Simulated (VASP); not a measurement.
Set up this calculation in VASP 6.6.1, as the native input.

| Property | Result |
| --- | --- |
| Task | single point |
| Functional | PBEsol |
| Potentials or basis | VASP PAW PBE potentials, release 64 (Al, Cl) |
| Cutoff | 400 eV |
| k mesh | 3 × 3 × 1 |
| Occupations | gaussian, width 0.1 eV |
| Spin | no spin polarisation |
| Dipole correction | no |
| Further INCAR settings | ALGO = Normal; EDIFF = 1e-06; NBANDS = 38; NELMDL = -8 |

The structure of Al6Cl lies in POSCAR:

```
Al6Cl
1.0
    5.7275650000      0.0000000000      0.0000000000
    2.8637820000      4.9602170000      0.0000000000
    0.0000000000      0.0000000000     16.6765370000
Al Cl
12 2
Direct
    0.1666666208      0.1666667003      0.0599644878
    0.6666667081      0.1666667003      0.0599644878
    0.1666668458      0.6666665995      0.0599644878
    0.6666667585      0.6666665995      0.0599644878
   -0.1682124352      0.3370747691      0.2019925959
    0.3362245715      0.3391018982      0.2019621340
   -0.1663969767      0.8448172731      0.1941256749
    0.3285502699      0.8438606617      0.2028810298
    0.0333962457     -0.0934757491      0.4058533855
    0.5629176461     -0.0025527109      0.3355316514
    0.0003707108      0.5192363560      0.3288235441
    0.5047964280      0.5135868048      0.3365426527
    0.1081303395      0.2507716900      0.4435028088
    0.1183471347     -0.2452668905      0.5268241842
```

One way to write it, as run:

INCAR

```
SYSTEM = Al6Cl
PREC = Accurate
ENCUT = 400
EDIFF = 1E-6
ISMEAR = 0
SIGMA = 0.1
LREAL = .False.
LASPH = .True.
NELM = 120
ALGO = Normal
ISIF = 2
LWAVE = .False.
LCHARG = .False.
GGA = PS
NBANDS = 38
GGA_COMPAT = .False.
NELMDL = -8
```

KPOINTS

```
regular mesh
0
Gamma
  3 3 1
  0 0 0
```

Potentials or basis: VASP PAW PBE potentials, release 64 (Al, Cl).

Launch:

```console
$ cat potpaw_PBE.64/Al/POTCAR potpaw_PBE.64/Cl/POTCAR > POTCAR
$ mpirun -np 1 vasp_std > vasp.out
```

Results of the run:

The largest force is 0.303 eV/Å and the band gap on the k mesh is zero (bands 25 and 26 overlap by 0.50 eV).

Caveat: the k points lie up to 0.42 Å⁻¹ apart, too coarse for converged energies and pressures of a metal; there is no dipole correction, which matters where the two faces differ; the PAW data sets were made with another functional, which shifts forces and pressure a little.

Wall time 2.5 min on 1 thread of Intel Xeon 8481C, on a shared host, peak memory 0.42 GiB.
